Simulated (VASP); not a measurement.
Wanted: the native input for a VASP 6.6.1 run.

* Task: single point
* Functional: PBE
* Potentials or basis: VASP PAW PBE potentials, release 64 (Cd, Si)
* Cutoff: 500 eV
* k mesh: 6 × 6 × 6
* Occupations: gaussian, width 0.1 eV
* Spin: no spin polarisation
* Dipole correction: no
* Further INCAR settings: ALGO = Normal; EDIFF = 1e-06; NBANDS = 15

The structure of CdSi lies in POSCAR:

```
CdSi
1.0
    0.0000000000      2.6996512899      2.6996512899
    2.6996512899      0.0000000000      2.6996512899
    2.6996512899      2.6996512899      0.0000000000
Cd Si
1 1
Direct
    0.0000000000      0.0000000000      0.0000000000
    0.5000000000      0.5000000000      0.5000000000
```

One way to write it, as run:

INCAR

```
PREC = Accurate
ENCUT = 500
EDIFF = 1E-6
ISMEAR = 0
SIGMA = 0.1
LREAL = F
LASPH = T
NELM = 120
ALGO = Normal
ISIF = 2
LWAVE = F
LCHARG = T
GGA = PE
LELF = T
LVHAR = T
NBANDS = 15
GGA_COMPAT = F
```

KPOINTS

```
Automatic mesh
0
Gamma
  6 6 6
```

Potentials or basis: VASP PAW PBE potentials, release 64 (Cd, Si).

The run is started by

```bash
$ cat potpaw_PBE.64/Cd/POTCAR potpaw_PBE.64/Si/POTCAR > POTCAR
$ mpirun -np 1 vasp_std > vasp.out
```

Results of the run:

```
Pressure               : 5.7 GPa
Band gap on the k mesh : zero (bands 8 and 9 overlap by 4.71 eV)
```

Caveat: the cell stands under pressure.

Wall time 15 s on 1 thread of Intel Xeon 8481C (shared host), peak memory 0.15 GiB.
